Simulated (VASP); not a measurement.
# SnS2 (P-3m1) in VASP: single point with PBE+D3(BJ)

Aim: the single point of SnS2 with PBE+D3(BJ).

Program: VASP 6.6.1. These are calculated values, not measurements. Logs are shortened: lines on timing, memory, paths and dates and some standing lists are left out, and cuts for length are marked.

## 1. The cell of the first run

It takes space group P-3m1 (No. 164, trigonal). The conventional cell has a = 3.654 Å, b = 3.654 Å, c = 5.640 Å, α = 90.00°, β = 90.00°, γ = 120.00°. Within 3.4 Å of Sn (site symmetry -3m) lie 6 S at 2.58 Å. Within 3.7 Å of S (site symmetry 3m) lie 3 Sn at 2.58 Å and 12 S at 3.42 to 3.65 Å.

## 2. Single point, PBE+D3(BJ)

INCAR

```
SYSTEM = SnS2
PREC = Accurate ; ENCUT = 500
EDIFF = 1E-6 ; ISMEAR = 0
SIGMA = 0.02 ; LREAL = .False.
LASPH = .True. ; NELM = 120
ALGO = Normal ; ISIF = 2
LWAVE = .False. ; LCHARG = .False.
GGA = PE ; IVDW = 12
NBANDS = 20 ; GGA_COMPAT = .False.
```

KPOINTS

```
regular mesh
0
Gamma
  9 9 6
  0 0 0
```

POSCAR

```
SnS2
1.0
    3.6538622226      0.0000000000      0.0000000000
   -1.8269311113      3.1643375067      0.0000000000
    0.0000000000      0.0000000000      5.6403270538
Sn S
1 2
Direct
    0.0000000000      0.0000000000      0.0000000000
    0.3333333333      0.6666666667      0.2618712146
    0.6666666667      0.3333333333      0.7381287854
```

Potentials or basis: VASP PAW PBE potentials, release 64 (Sn_d, S).

Started as:

```
$ cat potpaw_PBE.64/Sn_d/POTCAR potpaw_PBE.64/S/POTCAR > POTCAR
$ mpirun -np 1 vasp_std > vasp.out
```

OUTCAR:

```text
SYSTEM = SnS2
   PREC = Accurate
   ENCUT = 500
   EDIFF = 1E-6
   ISMEAR = 0
   LREAL = .False.
   LASPH = .True.
   NELM = 120
   ISIF = 2
   GGA = PE
   IVDW = 12
 IVDW          = 12

 ion  position               nearest neighbor table
   1  0.000  0.000  0.000-   2 2.58   3 2.58   3 2.58   2 2.58   3 2.58   2 2.58
   2  0.333  0.667  0.262-   1 2.58   1 2.58   1 2.58
   3  0.667  0.333  0.738-   1 2.58   1 2.58   1 2.58

  LATTYP: Found a hexagonal cell.
 ALAT       =     3.6538622226
 C/A-ratio  =     1.5436616682

  Lattice vectors:

 A1 = (   3.6538622226,   0.0000000000,   0.0000000000)
 A2 = (  -1.8269311113,   3.1643375067,   0.0000000000)
 A3 = (   0.0000000000,   0.0000000000,   5.6403270538)

Analysis of symmetry for initial positions (statically):
=====================================================================
 Subroutine PRICEL returns:
 Original cell was already a primitive cell.

 Routine SETGRP: Setting up the symmetry group for a
 hexagonal supercell.

 Subroutine GETGRP returns: Found 12 space group operations
 (whereof 12 operations were pure point group operations)
 out of a pool of 24 trial point group operations.

The static configuration has the point symmetry D_3d.

Analysis of symmetry for dynamics (positions and initial velocities):
=====================================================================
 Subroutine PRICEL returns:
 Original cell was already a primitive cell.

 Routine SETGRP: Setting up the symmetry group for a
 hexagonal supercell.

 Subroutine GETGRP returns: Found 12 space group operations
 (whereof 12 operations were pure point group operations)
 out of a pool of 24 trial point group operations.

The dynamic configuration has the point symmetry D_3d.

 Subroutine INISYM returns: Found 12 space group operations
 (whereof 12 operations are pure point group operations),
 and found     1 'primitive' translations

----------------------------------------------------------------------------------------

                                     Primitive cell

  volume of cell :      65.2138

  direct lattice vectors                    reciprocal lattice vectors
     3.653862223  0.000000000  0.000000000     0.273683007  0.158010958  0.000000000
    -1.826931111  3.164337507  0.000000000     0.000000000  0.316021915  0.000000000
     0.000000000  0.000000000  5.640327054     0.000000000  0.000000000  0.177294684

  length of vectors
     3.653862223  3.653862223  5.640327054     0.316021915  0.316021915  0.177294684

  position of ions in fractional coordinates (direct lattice)
     0.000000000  0.000000000  0.000000000
     0.333333333  0.666666667  0.261871215
     0.666666667  0.333333333  0.738128785

  ion indices of the primitive-cell ions
   primitive index   ion index
                 1           1
                 2           2
                 3           3

----------------------------------------------------------------------------------------

 KPOINTS: regular mesh

Automatic generation of k-mesh.
 Grid dimensions read from file:
 generate k-points for:    9    9    6

 Generating k-lattice:

  Cartesian coordinates                     Fractional coordinates (reciprocal lattice)
     0.030409223  0.017556773  0.000000000     0.111111111 -0.000000000  0.000000000
     0.000000000  0.035113546  0.000000000     0.000000000  0.111111111  0.000000000
     0.000000000  0.000000000  0.029549114     0.000000000  0.000000000  0.166666667

  Length of vectors
     0.035113546  0.035113546  0.029549114

  Shift w.r.t. Gamma in fractional coordinates (k-lattice)
     0.000000000  0.000000000  0.000000000

 Subroutine IBZKPT returns following result:
 ===========================================

 Found     62 irreducible k-points:

 Following reciprocal coordinates:
            Coordinates               Weight
  0.000000  0.000000  0.000000      1.000000
  0.111111 -0.000000  0.000000      6.000000
  0.222222 -0.000000  0.000000      6.000000
  0.333333  0.000000  0.000000      6.000000
  0.444444 -0.000000  0.000000      6.000000
  0.111111  0.111111  0.000000      6.000000
[... 16 lines left out ...]
  0.222222  0.111111  0.166667     12.000000
 -0.111111  0.333333  0.166667     12.000000
 [... further k-points ...]
   k-points           NKPTS =     62   k-points in BZ     NKDIM =     62   number of bands    NBANDS=     20
   number of dos      NEDOS =    301   number of ions     NIONS =      3
   total plane-waves  NPLWV =  32928
   dimension x,y,z NGX =    28 NGY =   28 NGZ =   42
   dimension x,y,z NGXF=    56 NGYF=   56 NGZF=   84
   ions per type =               1   2
   NGX,Y,Z   is equivalent  to a cutoff of  12.74, 12.74, 12.38 a.u.
   NGXF,Y,Z  is equivalent  to a cutoff of  25.48, 25.48, 24.76 a.u.
 SYSTEM =  SnS2
   PREC   = accura    normal or accurate (medium, high low for compatibility)
   ISTART =      0    job   : 0-new  1-cont  2-samecut
   ICHARG =      2    charge: 1-file 2-atom 10-const
   ISPIN  =      1    spin polarized calculation?
   LNONCOLLINEAR =      F non collinear calculations
   LSORBIT =      F    spin-orbit coupling
   LASPH  =      T    aspherical Exc in radial PAW
   ENCUT  =  500.0 eV  36.75 Ry    6.06 a.u.   6.66  6.66 10.28*2*pi/ulx,y,z
   NELM   =    120;   NELMIN=  2; NELMDL= -5     # of ELM steps
   EDIFF  = 0.1E-05   stopping-criterion for ELM
   LREAL  =      F    real-space projection
   EDIFFG = 0.1E-04   stopping-criterion for IOM
   NSW    =      0    number of steps for IOM
   IBRION =     -1    ionic relax: 0-MD 1-quasi-New 2-CG
   NFREE  =      0    steps in history (QN), initial steepest desc. (CG)
   ISIF   =      2    stress and relaxation
   ISYM   =      2    0-nonsym 1-usesym 2-fastsym
   POTIM  = 0.5000    time-step for ionic-motion
   TEBEG  =    0.0;   TEEND  =   0.0 temperature during run
   PSTRESS=    0.0 pullay stress
   NELECT =      26.0000    total number of electrons
   NUPDOWN=      -1.0000    fix difference up-down
   EMIN   =  10.00;   EMAX   =-10.00  energy-range for DOS
   EFERMI =   0.00;   METHOD = LEGACY
   ISMEAR =     0;   SIGMA  =   0.02  broadening in eV -4-tet -1-fermi 0-gaus
   EFERMI_NEDOS =   21; number of points for ismear=-14 and -15
   IALGO  =     38    algorithm
   IMIX   =      4    mixing-type and parameters
     AMIX     =   0.40;   BMIX     =  1.00
     AMIX_MAG =   1.60;   BMIX_MAG =  1.00
  volume/ion in A,a.u.               =      21.74       146.69
  Fermi-wavevector in a.u.,A,eV,Ry     =   1.204905  2.276941 19.752890  1.451796
  Thomas-Fermi vector in A             =   2.340617
   LORBIT       =      0    0 simple, 1 ext, 2 COOP (PROOUT), +10 PAW based schemes
   GGA     = PE    functional components
   LHFCALC =     F    Hartree Fock is set to
   AEXX    =    0.0000 exact exchange contribution
   IVDW    =    12    specifies the selected vdW correction
   LEPSILON=     F    determine dielectric tensor
   LRPA    =     F    only Hartree local field effects (RPA)
 non-spin polarized calculation
 Gauss-broadening in eV      SIGMA  =   0.02
  energy-cutoff  :      500.00
  volume of cell :       65.21
 maximum number of plane-waves:      1701
 NGX is ok and might be reduce to    28

 number of electron      26.0000016 magnetization

 Free energy of the ion-electron system (eV)
  ---------------------------------------------------
  ext. energy  EPLUGINS =         0.00000000
  ---------------------------------------------------
  free energy    TOTEN  =       -13.10410938 eV

  energy without entropy =      -13.10410938  energy(sigma->0) =      -13.10410938

 E-fermi :   5.5772     XC(G=0):  -9.8759

 val. band max:        5.4261657520   @ k =   0.0000   0.0000   0.0000
 cond. band min:       6.5256494202   @ k =   0.0000   0.4444   0.3333
 fundamental gap:      1.0994836681
 Fermi energy:         5.5772130037

 k-point     1 :       0.0000    0.0000    0.0000
  band No.  band energies     occupation
      1     -15.7563      2.00000
      2     -15.7563      2.00000
      3     -15.7155      2.00000
      4     -15.6880      2.00000
      5     -15.6880      2.00000
      6      -8.6626      2.00000
[... 12 lines left out ...]
     19      14.8272      0.00000
     20      14.8272      0.00000

 k-point     2 :       0.1111   -0.0000    0.0000
  band No.  band energies     occupation
      1     -15.7638      2.00000
      2     -15.7491      2.00000
      3     -15.7100      2.00000
      4     -15.6928      2.00000
      5     -15.6874      2.00000
      6      -8.5249      2.00000
[... 12 lines left out ...]
     19      14.3875      0.00000
     20      14.8990      0.00000

 k-point     3 :       0.2222   -0.0000    0.0000
  band No.  band energies     occupation
      1     -15.7858      2.00000
      2     -15.7342      2.00000
      3     -15.7075      2.00000
      4     -15.6907      2.00000
      5     -15.6825      2.00000
      6      -8.1244      2.00000
[... 12 lines left out ...]
     19      13.8253      0.00000
     20      15.1657      0.00000

 k-point     4 :       0.3333    0.0000    0.0000
  band No.  band energies     occupation
      1     -15.8130      2.00000
      2     -15.7257      2.00000
      3     -15.7182      2.00000
      4     -15.6724      2.00000
      5     -15.6684      2.00000
      6      -7.5167      2.00000
[... 12 lines left out ...]
     19      14.5634      0.00000
     20      16.2538      0.00000

 k-point     5 :       0.4444   -0.0000    0.0000
  band No.  band energies     occupation
      1     -15.8314      2.00000
      2     -15.7250      2.00000
      3     -15.7242      2.00000
      4     -15.6600      2.00000
      5     -15.6550      2.00000
      6      -6.8849      2.00000
[... 12 lines left out ...]
     19      15.7081      0.00000
     20      16.6826      0.00000
[... 353 lines left out ...]
      6      -6.8455      2.00000
[... 12 lines left out ...]
     19      15.4248      0.00000
     20      16.5338      0.00000

 k-point    22 :       0.1111    0.1111    0.1667
  band No.  band energies     occupation
      1     -15.7759      2.00000
      2     -15.7417      2.00000
      3     -15.7006      2.00000
      4     -15.6998      2.00000
      5     -15.6835      2.00000
      6      -8.1981      2.00000
[... 12 lines left out ...]
     19      13.9261      0.00000
     20      14.6596      0.00000

 k-point    23 :       0.2222    0.1111    0.1667
  band No.  band energies     occupation
      1     -15.7968      2.00000
      2     -15.7347      2.00000
      3     -15.7094      2.00000
      4     -15.6890      2.00000
      5     -15.6690      2.00000
      6      -7.6933      2.00000
[... 12 lines left out ...]
     19      13.6636      0.00000
     20      15.5195      0.00000

 k-point    24 :      -0.1111    0.3333    0.1667
  band No.  band energies     occupation
      1     -15.7968      2.00000
      2     -15.7347      2.00000
      3     -15.7095      2.00000
      4     -15.6890      2.00000
      5     -15.6690      2.00000
      6      -7.6917      2.00000
[... 12 lines left out ...]
     19      13.1341      0.00000
     20      15.4951      0.00000

 [... further k-points ...]

------------------------ aborting loop because EDIFF is reached ----------------------------------------

 Edisp (eV)   -1.02578

 E8    (eV) :    -0.4195

  FORCE on cell =-STRESS in cart. coord.  units (eV):
  Direction    XX          YY          ZZ          XY          YZ          ZX
  --------------------------------------------------------------------------------------
  -------------------------------------------------------------------------------------
  Total       0.44285     0.44285     0.45851     0.00000    -0.00000     0.00000
  in kB      10.88008    10.88008    11.26473     0.00000    -0.00000     0.00000
  external pressure =       11.01 kB  Pullay stress =        0.00 kB

 VOLUME and BASIS-vectors are now :
 -----------------------------------------------------------------------------
  energy-cutoff  :      500.00
  volume of cell :       65.21
      direct lattice vectors                 reciprocal lattice vectors
     3.653862223  0.000000000  0.000000000     0.273683007  0.158010958  0.000000000
    -1.826931111  3.164337507  0.000000000     0.000000000  0.316021915  0.000000000
     0.000000000  0.000000000  5.640327054     0.000000000  0.000000000  0.177294684

 POSITION                                       TOTAL-FORCE (eV/Angst)
 -----------------------------------------------------------------------------------
      0.00000      0.00000      0.00000         0.000000      0.000000      0.000000
     -0.00000      2.10956      1.47704         0.000000      0.000000     -0.006404
      1.82693      1.05478      4.16329        -0.000000     -0.000000      0.006404
 -----------------------------------------------------------------------------------
    total drift:                                0.000000     -0.000000     -0.000000

  FREE ENERGIE OF THE ION-ELECTRON SYSTEM (eV)
  ---------------------------------------------------
  free  energy   TOTEN  =       -14.1298864093 eV

  energy  without entropy=      -14.1298864093  energy(sigma->0) =      -14.12988641
```

Run time: 47 s. Hardware: 1 thread of Intel Xeon Platinum 8259CL at 2.50GHz (Skylake/Cascade Lake), shared host; peak memory 0.22 GiB.

Results:

```
Free energy                : -14.1299 eV
Pressure                   : 1.1 GPa
Largest force              : 0.006 eV/Å
Band gap on the k mesh     : 1.10 eV (least direct gap 1.63 eV)
Dispersion energy per atom : -0.342 eV
```

Forces in eV/Å, atoms in the order of the input:
```
Sn   0.000  0.000  0.000
S    0.000  0.000 -0.006
S    0.000  0.000  0.006
```

Levels at points of the mesh, in eV from the valence-band top:
| k point | band 10 | band 11 | band 12 | band 13 | band 14 | band 15 | band 16 | band 17 |
| --- | --- | --- | --- | --- | --- | --- | --- | --- |
| (0.00, 0.00, 0.00) | -0.87 | -0.69 | -0.69 | 0.00 | 1.63 | 3.38 | 5.24 | 5.24 |
| (0.00, 0.00, 0.50) | -1.02 | -1.02 | -0.45 | -0.45 | 3.00 | 3.48 | 4.84 | 4.84 |

Caveat: spin-orbit coupling is left out, which moves the levels of the heavy elements.
